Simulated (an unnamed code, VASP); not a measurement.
# O: VASP beside the unnamed code

```
O
1.0
     9.00000    0.00000    0.00000
     0.00000    9.50000    0.00000
     0.00000    0.00000   10.00000
O
2
Direct
  0.50000 0.50000 0.43973
  0.50000 0.50000 0.56027
```

Alike in both runs: functional r2SCAN; k mesh 1 × 1 × 1; collinear spin.

The unnamed code relaxed the structure, and its values are those at the end. VASP's run is a single point on that final structure, the one shown.

|  | VASP | unnamed code |
| --- | --- | --- |
| version | VASP 6.6.1 | unnamed code |
| potentials or method | VASP PAW PBE potentials, release 64 (O), cutoff 520 eV | plane waves, PAW |
| occupations | methfessel-paxton of order 1, width 0.02 eV | cold, width 0.02 eV |
| valence electrons in the cell | 12 | 12 |

The unnamed code gave:

```
rms of the force components (eV/Å)                            : 0.003
net moment per atom (μB)                                      : 1.00
size of the moment on the site where the two differ most (μB) : 0.57
```

Problem. Which values does VASP return?

Solution. rms of the force components (eV/Å): 0.837; net moment per atom (μB): 1.00; size of the moment on the site where the two differ most (μB): 0.83.

VASP's potentials were made for PBE, not for r2SCAN. Site moments also hang on the region over which each program counts them. The unnamed code's warnings: end state compared.

Noted on VASP's run: the standard files for N, O and F lose accuracy on very short bonds.
